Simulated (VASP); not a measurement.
# Ni (Fm-3m) in VASP: further runs

Ni is run at these levels: LDA; tasks: single point.

Program: VASP 6.6.1. These are calculated values, not measurements. Logs are shortened: lines on timing, memory, paths and dates and some standing lists are left out, and cuts for length are marked.

### 1 The cell of the first run

Symmetry: Fm-3m, No. 225, cubic system. Conventional cell: a = 3.421 Å, b = 3.421 Å, c = 3.421 Å, α = 90.00°, β = 90.00°, γ = 90.00°. Ni (site symmetry m-3m) has 12 Ni at 2.42 Å within 3.2 Å.

### 2 Single point, LDA

Input file INCAR:

```
SYSTEM = Ni
PREC     = Accurate       ! precision mode
ENCUT    = 600            ! plane-wave cutoff, eV
EDIFF    = 1E-6           ! SCF threshold, eV
ISMEAR   = -1             ! smearing method
SIGMA    = 0.1            ! smearing width, eV
LREAL    = .False.        ! projectors in reciprocal space
LASPH    = .True.         ! aspherical terms in the spheres
NELM     = 120            ! most SCF steps
ALGO     = Normal         ! electronic algorithm
ISIF     = 2              ! what is computed and relaxed
LWAVE    = .False.        ! write WAVECAR
LCHARG   = .True.         ! write CHGCAR
LELF     = .True.         ! ELF
LVHAR    = .True.       
NBANDS   = 11             ! bands
GGA_COMPAT= .False.
```

Input file KPOINTS:

```
regular mesh
0
Gamma
  4 4 4
  0 0 0
```

Input file POSCAR:

```
Ni
1.0
    0.0000000000      1.7104399105      1.7104399105
    1.7104399105      0.0000000000      1.7104399105
    1.7104399105      1.7104399105      0.0000000000
Ni
1
Direct
    0.0000000000      0.0000000000      0.0000000000
```

Potentials or basis: VASP PAW LDA potentials, release 64 (Ni).

Launch:

```sh
$ cat potpaw_LDA.64/Ni/POTCAR > POTCAR
$ mpirun -np 1 vasp_std > vasp.out
```

OUTCAR:

```text
SYSTEM = Ni
   PREC = Accurate
   ENCUT = 600
   EDIFF = 1E-6
   ISMEAR = -1
   LREAL = .False.
   LASPH = .True.
   NELM = 120
   ISIF = 2

 ion  position               nearest neighbor table
   1  0.000  0.000  0.000-

  LATTYP: Found a face centered cubic cell.
 ALAT       =     3.4208798210

  Lattice vectors:

 A1 = (   0.0000000000,   1.7104399105,   1.7104399105)
 A2 = (   1.7104399105,   0.0000000000,   1.7104399105)
 A3 = (   1.7104399105,   1.7104399105,   0.0000000000)

Analysis of symmetry for initial positions (statically):
=====================================================================
 Subroutine PRICEL returns:
 Original cell was already a primitive cell.

 Routine SETGRP: Setting up the symmetry group for a
 face centered cubic supercell.

 Subroutine GETGRP returns: Found 48 space group operations
 (whereof 48 operations were pure point group operations)
 out of a pool of 48 trial point group operations.

The static configuration has the point symmetry O_h .

Analysis of symmetry for dynamics (positions and initial velocities):
=====================================================================
 Subroutine PRICEL returns:
 Original cell was already a primitive cell.

 Routine SETGRP: Setting up the symmetry group for a
 face centered cubic supercell.

 Subroutine GETGRP returns: Found 48 space group operations
 (whereof 48 operations were pure point group operations)
 out of a pool of 48 trial point group operations.

The dynamic configuration has the point symmetry O_h .

 Subroutine INISYM returns: Found 48 space group operations
 (whereof 48 operations are pure point group operations),
 and found     1 'primitive' translations

----------------------------------------------------------------------------------------

                                     Primitive cell

  volume of cell :      10.0081

  direct lattice vectors                    reciprocal lattice vectors
     0.000000000  1.710439911  1.710439911    -0.292322459  0.292322459  0.292322459
     1.710439911  0.000000000  1.710439911     0.292322459 -0.292322459  0.292322459
     1.710439911  1.710439911  0.000000000     0.292322459  0.292322459 -0.292322459

  length of vectors
     2.418927319  2.418927319  2.418927319     0.506317351  0.506317351  0.506317351

  position of ions in fractional coordinates (direct lattice)
     0.000000000  0.000000000  0.000000000

  ion indices of the primitive-cell ions
   primitive index   ion index
                 1           1

[... 61 lines left out ...]
   ISYM   =      2    0-nonsym 1-usesym 2-fastsym
   POTIM  = 0.5000    time-step for ionic-motion
   TEBEG  =    0.0;   TEEND  =   0.0 temperature during run
   PSTRESS=    0.0 pullay stress
   NELECT =      10.0000    total number of electrons
   NUPDOWN=      -1.0000    fix difference up-down
   EMIN   =  10.00;   EMAX   =-10.00  energy-range for DOS
   EFERMI =   0.00;   METHOD = LEGACY
   ISMEAR =    -1;   SIGMA  =   0.10  broadening in eV -4-tet -1-fermi 0-gaus
   EFERMI_NEDOS =   21; number of points for ismear=-14 and -15
   IALGO  =     38    algorithm
   IMIX   =      4    mixing-type and parameters
     AMIX     =   0.40;   BMIX     =  1.00
     AMIX_MAG =   1.60;   BMIX_MAG =  1.00
  volume/ion in A,a.u.               =      10.01        67.54
  Fermi-wavevector in a.u.,A,eV,Ry     =   1.636655  3.092829 36.445082  2.678638
  Thomas-Fermi vector in A             =   2.727925
   LORBIT       =      0    0 simple, 1 ext, 2 COOP (PROOUT), +10 PAW based schemes
   GGA     = CA    functional components
   LHFCALC =     F    Hartree Fock is set to
   AEXX    =    0.0000 exact exchange contribution
   IVDW    =     0    specifies the selected vdW correction
   LEPSILON=     F    determine dielectric tensor
   LRPA    =     F    only Hartree local field effects (RPA)
 non-spin polarized calculation
  energy-cutoff  :      600.00
  volume of cell :       10.01
 maximum number of plane-waves:       343
   NGX =  9   NGY =  9   NGZ =  9

 number of electron      10.0000000 magnetization

 number of electron       9.9999994 magnetization

 Free energy of the ion-electron system (eV)
  ---------------------------------------------------
  ext. energy  EPLUGINS =         0.00000000
  ---------------------------------------------------
  free energy    TOTEN  =        -6.66286326 eV

  energy without entropy =       -6.56963975  energy(sigma->0) =       -6.61625150

 E-fermi :  10.1816     XC(G=0): -14.1199

 val. band max:       10.1165810471   @ k =   0.5000   0.2500   0.0000
 cond. band min:      10.2531123527   @ k =   0.5000   0.5000   0.0000
 fundamental gap:      0.1365313056
 Fermi energy:        10.1815539557

 k-point     1 :       0.0000    0.0000    0.0000
  band No.  band energies     occupation
      1       0.7121      2.00000
      2       7.9533      2.00000
      3       7.9533      2.00000
      4       7.9533      2.00000
      5       9.2350      1.99984
      6       9.2350      1.99984
      7      34.7386      0.00000
      8      39.1976      0.00000
      9      39.1976      0.00000
     10      39.1976      0.00000
     11      42.5156      0.00000
[... 85 lines left out ...]
 k-point     8 :      -0.2500    0.5000    0.2500
  band No.  band energies     occupation
      1       6.2835      2.00000
      2       7.1709      2.00000
      3       7.1709      2.00000
      4       9.1422      1.99994
      5      10.2544      0.65088
      6      18.6144      0.00000
      7      18.6144      0.00000
      8      21.0038      0.00000
      9      22.3665      0.00000
     10      42.2196      0.00000
     11      42.2196      0.00000

------------------------ aborting loop because EDIFF is reached ----------------------------------------

  FORCE on cell =-STRESS in cart. coord.  units (eV):
  Direction    XX          YY          ZZ          XY          YZ          ZX
  --------------------------------------------------------------------------------------
  -------------------------------------------------------------------------------------
  Total       -0.1689129     -0.1689129     -0.1689129      0.0000000      0.0000000     -0.0000000
  in kB      -27.0408253    -27.0408253    -27.0408253      0.0000000      0.0000000     -0.0000000
  external PRESSURE =     -27.0408253 kB  Pullay stress =       0.0000000 kB

 VOLUME and BASIS-vectors are now :
 -----------------------------------------------------------------------------
  energy-cutoff  :      600.00
  volume of cell :       10.01
      direct lattice vectors                 reciprocal lattice vectors
     0.000000000  1.710439911  1.710439911    -0.292322459  0.292322459  0.292322459
     1.710439911  0.000000000  1.710439911     0.292322459 -0.292322459  0.292322459
     1.710439911  1.710439911  0.000000000     0.292322459  0.292322459 -0.292322459

 POSITION                                       TOTAL-FORCE (eV/Angst)
 -----------------------------------------------------------------------------------
      0.00000      0.00000      0.00000         0.000000      0.000000      0.000000
 -----------------------------------------------------------------------------------
    total drift:                                0.000000      0.000000      0.000000

  FREE ENERGIE OF THE ION-ELECTRON SYSTEM (eV)
  ---------------------------------------------------
  free  energy   TOTEN  =        -6.6628632605 eV

  energy  without entropy=       -6.5696397477  energy(sigma->0) =       -6.61625150
```

OSZICAR:

```text
N       E                     dE             d eps       ncg     rms          rms(c)
DAV:   1     0.357845443474E+02    0.35785E+02   -0.54268E+03   176   0.139E+03
DAV:   2    -0.665768897168E+01   -0.42442E+02   -0.39854E+02   179   0.199E+02
DAV:   3    -0.776295381279E+01   -0.11053E+01   -0.11003E+01   196   0.372E+01
DAV:   4    -0.777158430867E+01   -0.86305E-02   -0.86269E-02   220   0.277E+00
DAV:   5    -0.777173331585E+01   -0.14901E-03   -0.14901E-03   187   0.389E-01    0.107E+01
DAV:   6    -0.695254354432E+01    0.81919E+00   -0.12202E+01   206   0.522E+01    0.543E+00
DAV:   7    -0.670897708300E+01    0.24357E+00   -0.26411E+00   206   0.208E+01    0.224E+00
DAV:   8    -0.666605589523E+01    0.42921E-01   -0.13192E-01   203   0.458E+00    0.488E-01
DAV:   9    -0.666285590296E+01    0.32000E-02   -0.20409E-03   204   0.457E-01    0.124E-01
DAV:  10    -0.666287497883E+01   -0.19076E-04   -0.24180E-04   214   0.222E-01    0.587E-02
DAV:  11    -0.666286316217E+01    0.11817E-04   -0.78078E-05   194   0.102E-01    0.560E-03
DAV:  12    -0.666286326048E+01   -0.98316E-07   -0.29366E-07   109   0.615E-03
   1 F= -.66628633E+01 E0= -.66162515E+01  d E =-.932235E-01
```

stdout:

```text
POSCAR found type information on POSCAR Ni
 POSCAR found :  1 types and       1 ions
 scaLAPACK will be used
 LDA part: xc-table for (Slater(with rela. corr.)+CA(PZ))
 , standard interpolation
 POSCAR, INCAR and KPOINTS ok, starting setup
 FFT: planning ... GRIDC
 FFT: planning ... GRID_SOFT
 FFT: planning ... GRID
 WAVECAR not read
 entering main loop
```

Run time: 3.6 s. Hardware: 1 thread of Intel Xeon 8259CL, shared host; peak memory 0.11 GiB.

What came out:

```
Free energy            : -6.6629 eV
Pressure               : -2.7 GPa
Band gap on the k mesh : zero (band 5 reaches 10.25 eV, above the bottom of band 6 at 9.23 eV)
```

Levels at points of the mesh, in eV from the Fermi level:
| k point | band 3 | band 4 | band 5 | band 6 | band 7 | band 8 |
| --- | --- | --- | --- | --- | --- | --- |
| (0.00, 0.00, 0.00) | -2.23 | -2.23 | -0.95 | -0.95 | 24.56 | 29.02 |
| (0.50, 0.00, 0.00) | -2.26 | -0.31 | -0.12 | -0.12 | 6.59 | 23.04 |
| (0.50, 0.50, 0.00) | -0.12 | 0.07 | 0.07 | 2.62 | 10.26 | 15.69 |

Caveat: the k points lie up to 0.80 Å⁻¹ apart; the run has no spin polarisation. Spin polarisation is off, so any magnetic state and its effect on volume and gap are missing.

### 3 Single point, LDA

Input file INCAR:

```
SYSTEM = Ni
PREC = Accurate
ENCUT = 600
EDIFF = 1E-6
ISMEAR = -1
SIGMA = 0.1
LREAL = .FALSE.
LASPH = .TRUE.
NELM = 120
ALGO = Normal
ISIF = 2
LWAVE = .FALSE.
LCHARG = .FALSE.
GGA = CA
NBANDS = 11
GGA_COMPAT = .FALSE.
```

Input file KPOINTS:

```
regular mesh
0
G
  6 6 6
  0 0 0
```

POSCAR is that of step 2.

Potentials or basis: VASP PAW LDA potentials, release 64 (Ni).

Launch:

```sh
$ cat potpaw_LDA.64/Ni/POTCAR > POTCAR
$ mpirun -np 1 vasp_std > vasp.out
```

Run time: 4.2 s. Hardware: 1 thread of Intel Xeon 8259CL, shared host; peak memory 0.12 GiB.

The run converged. Its results:

```
Free energy            : -6.6141 eV
Pressure               : -1.2 GPa
Band gap on the k mesh : zero (band 5 reaches 10.25 eV, above the bottom of band 6 at 9.18 eV)
```

Levels at points of the mesh, in eV from the Fermi level:
```
           k point  band 2  band 3  band 4  band 5  band 6  band 7  band 8  band 9
(0.00, 0.00, 0.00)   -2.09   -2.09   -2.09   -0.82   -0.82   24.70   29.15   29.15
(0.50, 0.00, 0.00)   -2.13   -2.13   -0.17    0.01    0.01    6.73   23.18   26.32
(0.50, 0.50, 0.00)   -4.16    0.01    0.21    0.21    2.76   10.39   15.82   15.82
```

Caveat: the k points lie up to 0.53 Å⁻¹ apart; the run has no spin polarisation. Spin polarisation is off, so any magnetic state and its effect on volume and gap are missing.

### 4 Single point, LDA

Input file INCAR:

```
SYSTEM = Ni
PREC = Accurate ; ENCUT = 600
EDIFF = 1E-6 ; ISMEAR = -1
SIGMA = 0.1 ; LREAL = .False.
LASPH = .True. ; NELM = 120
ALGO = Normal ; ISIF = 2
LWAVE = .False. ; LCHARG = .False.
NBANDS = 11 ; GGA_COMPAT = .False.
```

Input file KPOINTS:

```
regular mesh
0
Gamma
  8 8 8
  0 0 0
```

POSCAR is that of step 3.

Launch:

```sh
$ cat potpaw_LDA.64/Ni/POTCAR > POTCAR
$ mpirun -np 1 vasp_std > vasp.out
```

Run time: 6.3 s. Hardware: 1 thread of Intel Xeon 8259CL, shared host; peak memory 0.12 GiB.

Results (log left out):

- Free energy: -6.5676 eV
- Pressure: 0.5 GPa
- Band gap on the k mesh: zero (band 5 reaches 10.31 eV, above the bottom of band 6 at 9.22 eV)

Levels at points of the mesh, in eV from the Fermi level:
| k point | band 3 | band 4 | band 5 | band 6 | band 7 | band 8 |
| --- | --- | --- | --- | --- | --- | --- |
| (0.00, 0.00, 0.00) | -2.13 | -2.13 | -0.86 | -0.86 | 24.61 | 29.06 |
| (0.50, 0.00, 0.00) | -2.18 | -0.25 | -0.03 | -0.03 | 6.67 | 23.09 |
| (0.50, 0.50, 0.00) | -0.03 | 0.17 | 0.17 | 2.67 | 10.33 | 15.74 |

Caveat: the k points lie up to 0.40 Å⁻¹ apart; the run has no spin polarisation. Spin polarisation is off, so any magnetic state and its effect on volume and gap are missing.

### 5 The runs side by side

```tsv
k mesh	gap on the mesh (eV)	pressure (GPa)
4 × 4 × 4	none	-2.7
6 × 6 × 6	none	-1.2
8 × 8 × 8	none	0.5
```

Alike in all rows: task single point; level LDA; potentials or basis VASP PAW LDA potentials, release 64 (Ni); no spin polarisation; cell as given; cutoff (eV) 600; smearing fermi-dirac 0.1 eV.

Caveats: all runs use coarse meshes; the run has no spin polarisation.

Absolute energies hang on the potentials; compare differences alone.
